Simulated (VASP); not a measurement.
# GaN (P6_3mc) in VASP: a series of runs

The runs below take GaN through single point, with PBEsol, LDA.

All numbers are computed with VASP 6.6.1; they aren't measurements. Logs are shortened: lines on timing, memory, paths and dates and some standing lists are left out, and cuts for length are marked.

### Step 1. The cell of the first run

The structure is hexagonal, space group P6_3mc (No. 186). Conventional cell: a = 3.189 Å, b = 3.189 Å, c = 5.138 Å, α = 90.00°, β = 90.00°, γ = 120.00°. Ga (site symmetry 3m) has 4 N at 1.93 to 1.95 Å within 2.6 Å. N (site symmetry 3m) has 4 Ga at 1.93 to 1.95 Å within 2.6 Å.

### Step 2. Single point, PBEsol

INCAR reads:

```
PREC = Accurate ; ENCUT = 600
EDIFF = 1E-6 ; ISMEAR = 0
SIGMA = 0.1 ; LREAL = False
LASPH = True ; NELM = 120
ALGO = Normal ; ISIF = 2
LWAVE = False ; LCHARG = False
GGA = PS ; NBANDS = 26
GGA_COMPAT = False
```

KPOINTS reads:

```
regular mesh
0
Gamma
  6 6 4
```

POSCAR reads:

```
GaN
1.0
    3.1886268500      0.0000000000      0.0000000000
   -1.5943134200      2.7614318500      0.0000000000
    0.0000000000      0.0000000000      5.1380845300
Ga N
2 2
Direct
    0.3333333300      0.6666666700      0.0000000000
    0.6666666700      0.3333333300      0.5000000000
    0.3333333300      0.6666666700      0.3750000000
    0.6666666700      0.3333333300      0.8750000000
```

Potentials or basis: VASP PAW PBE potentials, release 64 (Ga_d, N).

On the command line:

```console
$ cat potpaw_PBE.64/Ga_d/POTCAR potpaw_PBE.64/N/POTCAR > POTCAR
$ mpirun -np 1 vasp_std > vasp.out
```

OUTCAR:

```text
PREC = Accurate
   ENCUT = 600
   EDIFF = 1E-6
   ISMEAR = 0
   LREAL = False
   LASPH = True
   NELM = 120
   ISIF = 2
   GGA = PS

 ion  position               nearest neighbor table
   1  0.333  0.667  0.000-   3 1.93   4 1.95   4 1.95   4 1.95
   2  0.667  0.333  0.500-   4 1.93   3 1.95   3 1.95   3 1.95
   3  0.333  0.667  0.375-   1 1.93   2 1.95   2 1.95   2 1.95
   4  0.667  0.333  0.875-   2 1.93   1 1.95   1 1.95   1 1.95

  LATTYP: Found a hexagonal cell.
 ALAT       =     3.1886268500
 C/A-ratio  =     1.6113784308

  Lattice vectors:

 A1 = (   3.1886268500,   0.0000000000,   0.0000000000)
 A2 = (  -1.5943134200,   2.7614318500,   0.0000000000)
 A3 = (   0.0000000000,   0.0000000000,   5.1380845300)

Analysis of symmetry for initial positions (statically):
=====================================================================
 Subroutine PRICEL returns:
 Original cell was already a primitive cell.

 Routine SETGRP: Setting up the symmetry group for a
 hexagonal supercell.

 Subroutine GETGRP returns: Found 12 space group operations
 (whereof  6 operations were pure point group operations)
 out of a pool of 24 trial point group operations.

The static configuration has the point symmetry C_3v.
 The point group associated with its full space group is C_6v.

Analysis of symmetry for dynamics (positions and initial velocities):
=====================================================================
 Subroutine PRICEL returns:
 Original cell was already a primitive cell.

 Routine SETGRP: Setting up the symmetry group for a
 hexagonal supercell.

 Subroutine GETGRP returns: Found 12 space group operations
 (whereof  6 operations were pure point group operations)
 out of a pool of 24 trial point group operations.

The dynamic configuration has the point symmetry C_3v.
 The point group associated with its full space group is C_6v.

 Subroutine INISYM returns: Found 12 space group operations
 (whereof  6 operations are pure point group operations),
 and found     1 'primitive' translations

----------------------------------------------------------------------------------------

                                     Primitive cell

  volume of cell :      45.2417

  direct lattice vectors                    reciprocal lattice vectors
     3.188626850  0.000000000  0.000000000     0.313614621  0.181065485  0.000000000
    -1.594313420  2.761431850  0.000000000     0.000000000  0.362130972  0.000000000
     0.000000000  0.000000000  5.138084530     0.000000000  0.000000000  0.194625058

  length of vectors
     3.188626850  3.188626843  5.138084530     0.362130971  0.362130972  0.194625058

  position of ions in fractional coordinates (direct lattice)
     0.333333330  0.666666670  0.000000000
     0.666666670  0.333333330  0.500000000
     0.333333330  0.666666670  0.375000000
     0.666666670  0.333333330  0.875000000

  ion indices of the primitive-cell ions
   primitive index   ion index
                 1           1
                 2           2
                 3           3
                 4           4

----------------------------------------------------------------------------------------

 KPOINTS: regular mesh

Automatic generation of k-mesh.
 Grid dimensions read from file:
 generate k-points for:    6    6    4

 Generating k-lattice:

  Cartesian coordinates                     Fractional coordinates (reciprocal lattice)
     0.052269103  0.030177581  0.000000000     0.166666667  0.000000000  0.000000000
     0.000000000  0.060355162  0.000000000     0.000000000  0.166666667  0.000000000
     0.000000000  0.000000000  0.048656265     0.000000000  0.000000000  0.250000000

  Length of vectors
     0.060355162  0.060355162  0.048656265

  Shift w.r.t. Gamma in fractional coordinates (k-lattice)
     0.000000000  0.000000000  0.000000000

 Subroutine IBZKPT returns following result:
 ===========================================

 Found     21 irreducible k-points:

 Following reciprocal coordinates:
            Coordinates               Weight
  0.000000  0.000000  0.000000      1.000000
  0.166667 -0.000000  0.000000      6.000000
  0.333333 -0.000000  0.000000      6.000000
  0.500000  0.000000  0.000000      3.000000
  0.166667  0.166667  0.000000      6.000000
  0.333333  0.166667  0.000000     12.000000
[... 13 lines left out ...]
  0.333333  0.166667  0.500000     12.000000
  0.333333  0.333333  0.500000      2.000000
   k-points           NKPTS =     21   k-points in BZ     NKDIM =     21   number of bands    NBANDS=     26
   number of dos      NEDOS =    301   number of ions     NIONS =      4
   total plane-waves  NPLWV =  32928
   dimension x,y,z NGX =    28 NGY =   28 NGZ =   42
   dimension x,y,z NGXF=    56 NGYF=   56 NGZF=   84
   ions per type =               2   2
   NGX,Y,Z   is equivalent  to a cutoff of  14.60, 14.60, 13.59 a.u.
   NGXF,Y,Z  is equivalent  to a cutoff of  29.20, 29.20, 27.18 a.u.
 SYSTEM =  unknown system
   PREC   = accura    normal or accurate (medium, high low for compatibility)
   ISTART =      0    job   : 0-new  1-cont  2-samecut
   ICHARG =      2    charge: 1-file 2-atom 10-const
   ISPIN  =      1    spin polarized calculation?
   LNONCOLLINEAR =      F non collinear calculations
   LSORBIT =      F    spin-orbit coupling
   LASPH  =      T    aspherical Exc in radial PAW
   ENCUT  =  600.0 eV  44.10 Ry    6.64 a.u.   6.37  6.37 10.26*2*pi/ulx,y,z
   NELM   =    120;   NELMIN=  2; NELMDL= -5     # of ELM steps
   EDIFF  = 0.1E-05   stopping-criterion for ELM
   LREAL  =      F    real-space projection
   EDIFFG = 0.1E-04   stopping-criterion for IOM
   NSW    =      0    number of steps for IOM
   IBRION =     -1    ionic relax: 0-MD 1-quasi-New 2-CG
   NFREE  =      0    steps in history (QN), initial steepest desc. (CG)
   ISIF   =      2    stress and relaxation
   ISYM   =      2    0-nonsym 1-usesym 2-fastsym
   POTIM  = 0.5000    time-step for ionic-motion
   TEBEG  =    0.0;   TEEND  =   0.0 temperature during run
   PSTRESS=    0.0 pullay stress
   NELECT =      36.0000    total number of electrons
   NUPDOWN=      -1.0000    fix difference up-down
   EMIN   =  10.00;   EMAX   =-10.00  energy-range for DOS
   EFERMI =   0.00;   METHOD = LEGACY
   ISMEAR =     0;   SIGMA  =   0.10  broadening in eV -4-tet -1-fermi 0-gaus
   EFERMI_NEDOS =   21; number of points for ismear=-14 and -15
   IALGO  =     38    algorithm
   IMIX   =      4    mixing-type and parameters
     AMIX     =   0.40;   BMIX     =  1.00
     AMIX_MAG =   1.60;   BMIX_MAG =  1.00
  volume/ion in A,a.u.               =      11.31        76.33
  Fermi-wavevector in a.u.,A,eV,Ry     =   1.517036  2.866782 31.312427  2.301398
  Thomas-Fermi vector in A             =   2.626345
   LORBIT       =      0    0 simple, 1 ext, 2 COOP (PROOUT), +10 PAW based schemes
   GGA     = PS    functional components
   LHFCALC =     F    Hartree Fock is set to
   AEXX    =    0.0000 exact exchange contribution
   IVDW    =     0    specifies the selected vdW correction
   LEPSILON=     F    determine dielectric tensor
   LRPA    =     F    only Hartree local field effects (RPA)
 non-spin polarized calculation
 Gauss-broadening in eV      SIGMA  =   0.10
  energy-cutoff  :      600.00
  volume of cell :       45.24
 maximum number of plane-waves:      1530
 NGX is ok and might be reduce to    28
   NGX = 13   NGY = 13   NGZ = 21

 number of electron      35.9999999 magnetization

 Free energy of the ion-electron system (eV)
  ---------------------------------------------------
  ext. energy  EPLUGINS =         0.00000000
  ---------------------------------------------------
  free energy    TOTEN  =       -26.25963666 eV

  energy without entropy =      -26.25963666  energy(sigma->0) =      -26.25963666

 E-fermi :   5.7747     XC(G=0): -11.9570

 val. band max:        5.2975245779   @ k =   0.0000   0.0000   0.0000
 cond. band min:       7.2398507532   @ k =   0.0000   0.0000   0.0000
 fundamental gap:      1.9423261753
 Fermi energy:         5.7746705227

 k-point     1 :       0.0000    0.0000    0.0000
  band No.  band energies     occupation
      1     -10.7678      2.00000
      2      -9.7673      2.00000
      3      -8.1204      2.00000
      4      -8.0965      2.00000
      5      -8.0965      2.00000
      6      -8.0293      2.00000
[... 18 lines left out ...]
     25      16.9442      0.00000
     26      16.9442      0.00000

 k-point     2 :       0.1667   -0.0000    0.0000
  band No.  band energies     occupation
      1     -10.5041      2.00000
      2      -9.7061      2.00000
      3      -8.0852      2.00000
      4      -8.0624      2.00000
      5      -8.0240      2.00000
      6      -7.9840      2.00000
[... 18 lines left out ...]
     25      16.7486      0.00000
     26      17.4592      0.00000

 k-point     3 :       0.3333   -0.0000    0.0000
  band No.  band energies     occupation
      1     -10.0049      2.00000
      2      -9.6227      2.00000
      3      -8.0464      2.00000
      4      -8.0280      2.00000
      5      -7.9506      2.00000
      6      -7.8801      2.00000
[... 18 lines left out ...]
     25      16.7959      0.00000
     26      18.5603      0.00000

 k-point     4 :       0.5000    0.0000    0.0000
  band No.  band energies     occupation
      1      -9.8000      2.00000
      2      -9.6012      2.00000
      3      -8.0500      2.00000
      4      -8.0266      2.00000
      5      -7.9314      2.00000
      6      -7.8793      2.00000
[... 18 lines left out ...]
     25      17.6580      0.00000
     26      18.7468      0.00000

 k-point     5 :       0.1667    0.1667    0.0000
  band No.  band energies     occupation
      1     -10.1209      2.00000
      2      -9.6390      2.00000
      3      -8.0529      2.00000
      4      -8.0275      2.00000
      5      -7.9552      2.00000
      6      -7.9342      2.00000
[... 18 lines left out ...]
     25      16.3186      0.00000
     26      18.6932      0.00000

 k-point     6 :       0.3333    0.1667    0.0000
  band No.  band energies     occupation
      1      -9.7905      2.00000
      2      -9.6069      2.00000
      3      -8.0763      2.00000
      4      -7.9875      2.00000
      5      -7.8983      2.00000
      6      -7.8800      2.00000
[... 340 lines left out ...]
 k-point    18 :       0.5000    0.0000    0.5000
  band No.  band energies     occupation
      1      -9.6419      2.00000
      2      -9.6419      2.00000
      3      -8.0563      2.00000
      4      -8.0563      2.00000
      5      -7.9204      2.00000
      6      -7.9204      2.00000
[... 18 lines left out ...]
     25      17.4507      0.00000
     26      17.4507      0.00000

 k-point    19 :       0.1667    0.1667    0.5000
  band No.  band energies     occupation
      1      -9.7862      2.00000
      2      -9.7862      2.00000
      3      -8.0145      2.00000
      4      -8.0145      2.00000
      5      -7.9846      2.00000
      6      -7.9846      2.00000
[... 18 lines left out ...]
     25      16.9728      0.00000
     26      16.9728      0.00000

 k-point    20 :       0.3333    0.1667    0.5000
  band No.  band energies     occupation
      1      -9.6378      2.00000
      2      -9.6378      2.00000
      3      -8.0195      2.00000
      4      -8.0195      2.00000
      5      -7.9412      2.00000
      6      -7.9412      2.00000
[... 18 lines left out ...]
     25      17.6661      0.00000
     26      17.6661      0.00000

 k-point    21 :       0.3333    0.3333    0.5000
  band No.  band energies     occupation
      1      -9.5975      2.00000
      2      -9.5975      2.00000
      3      -7.9822      2.00000
      4      -7.9822      2.00000
      5      -7.9573      2.00000
      6      -7.9573      2.00000
[... 18 lines left out ...]
     25      19.2074      0.00000
     26      19.2304      0.00000

------------------------ aborting loop because EDIFF is reached ----------------------------------------

  FORCE on cell =-STRESS in cart. coord.  units (eV):
  Direction    XX          YY          ZZ          XY          YZ          ZX
  --------------------------------------------------------------------------------------
  -------------------------------------------------------------------------------------
  Total       -0.3037631     -0.3037631      1.1915042     -0.0000000     -0.0000000      0.0000000
  in kB      -10.7573760    -10.7573760     42.1955735     -0.0000000     -0.0000000      0.0000000
  external PRESSURE =       6.8936072 kB  Pullay stress =       0.0000000 kB

 VOLUME and BASIS-vectors are now :
 -----------------------------------------------------------------------------
  energy-cutoff  :      600.00
  volume of cell :       45.24
      direct lattice vectors                 reciprocal lattice vectors
     3.188626850  0.000000000  0.000000000     0.313614621  0.181065485  0.000000000
    -1.594313420  2.761431850  0.000000000     0.000000000  0.362130972  0.000000000
     0.000000000  0.000000000  5.138084530     0.000000000  0.000000000  0.194625058

 POSITION                                       TOTAL-FORCE (eV/Angst)
 -----------------------------------------------------------------------------------
     -0.00000      1.84095      0.00000         0.000000     -0.000000     -0.223317
      1.59431      0.92048      2.56904        -0.000000      0.000000     -0.223317
     -0.00000      1.84095      1.92678        -0.000000      0.000000      0.223317
      1.59431      0.92048      4.49582         0.000000     -0.000000      0.223317
 -----------------------------------------------------------------------------------
    total drift:                               -0.000011      0.000006     -0.000196

  FREE ENERGIE OF THE ION-ELECTRON SYSTEM (eV)
  ---------------------------------------------------
  free  energy   TOTEN  =       -26.2596366603 eV

  energy  without entropy=      -26.2596366603  energy(sigma->0) =      -26.25963666
```

Run time: 24 s. Hardware: 1 thread of AMD EPYC 7R43 (Zen 3), shared host; peak memory 0.15 GiB.

Results:

```
Free energy            : -26.2596 eV
Pressure               : 0.7 GPa
Largest force          : 0.223 eV/Å
Band gap on the k mesh : 1.94 eV
```

Forces on the atoms (eV/Å):
```
Ga   0.000  0.000 -0.223
Ga   0.000  0.000 -0.223
N    0.000  0.000  0.223
N    0.000  0.000  0.223
```

Levels at points of the mesh, in eV from the valence-band top:
```
           k point  band 16  band 17  band 18  band 19  band 20  band 21
(0.00, 0.00, 0.00)    -0.04     0.00     0.00     1.94     4.15     9.22
(0.50, 0.00, 0.00)    -2.84    -2.31    -0.98     4.89     5.55     6.02
(0.00, 0.00, 0.50)    -0.57    -0.57    -0.57     4.21     4.21     8.48
(0.50, 0.00, 0.50)    -1.99    -1.91    -1.91     4.33     4.33     7.78
```

Caveat: the stress differs along the axes, from -1 to 4 GPa; the PAW data sets were made with another functional, which shifts forces and pressure a little.

### Step 3. Single point, LDA

This run uses another cell than the first one, of 11.37 Å³/atom.

INCAR reads:

```
ALGO     = Normal         # electronic algorithm
EDIFF    = 1E-6           # SCF threshold, eV
ENCUT    = 600            # plane-wave cutoff, eV
GGA_COMPAT= False        
ISIF     = 2              # what is computed and relaxed
ISMEAR   = 0              # smearing method
LASPH    = True           # aspherical terms in the spheres
LCHARG   = True           # write CHGCAR
LELF     = True           # ELF
LREAL    = False          # projectors in reciprocal space
LVHAR    = True         
LWAVE    = False          # write WAVECAR
NBANDS   = 26             # bands
NELM     = 120            # most SCF steps
PREC     = Accurate       # precision mode
SIGMA    = 0.02           # smearing width, eV
```

KPOINTS reads:

```
k-points
0
Gamma
  12 12 6
```

POSCAR reads:

```
GaN
1.0
    3.1825836054     -0.0000000029      0.0000000000
   -1.5912918002      2.7561982534      0.0000000000
    0.0000000000      0.0000000000      5.1854075391
Ga N
2 2
Direct
    0.3333333333      0.6666666667     -0.0008062889
    0.6666666667      0.3333333333      0.4991937111
    0.3333333333      0.6666666667      0.3758062889
    0.6666666667      0.3333333333      0.8758062889
```

Potentials or basis: VASP PAW LDA potentials, release 64 (Ga_d, N).

On the command line:

```console
$ cat potpaw_LDA.64/Ga_d/POTCAR potpaw_LDA.64/N/POTCAR > POTCAR
$ mpirun -np 1 vasp_std > vasp.out
```

Wall time 1.9 min (1 thread of AMD EPYC 7R43 (Zen 3), shared host); peak memory 0.19 GiB.

It converged, with:

* Free energy: -27.8974 eV
* Pressure: -4.5 GPa
* Band gap on the k mesh: 1.96 eV

Stress tensor (GPa, compression positive):
```
-4.57  0.00  0.00
 0.00 -4.57  0.00
 0.00  0.00 -4.44
```

Levels at points of the mesh, in eV from the valence-band top:
| k point | band 15 | band 16 | band 17 | band 18 | band 19 | band 20 | band 21 | band 22 |
| --- | --- | --- | --- | --- | --- | --- | --- | --- |
| (0.00, 0.00, 0.00) | -1.05 | -0.04 | 0.00 | 0.00 | 1.96 | 4.19 | 9.06 | 9.73 |
| (0.50, 0.00, 0.00) | -4.27 | -2.78 | -2.25 | -1.01 | 4.92 | 5.50 | 5.92 | 8.49 |
| (0.00, 0.00, 0.50) | -0.54 | -0.54 | -0.54 | -0.54 | 4.22 | 4.22 | 8.32 | 8.32 |
| (0.50, 0.00, 0.50) | -1.97 | -1.97 | -1.92 | -1.92 | 4.30 | 4.30 | 7.63 | 7.63 |

Caveat: the cell stands under tension.
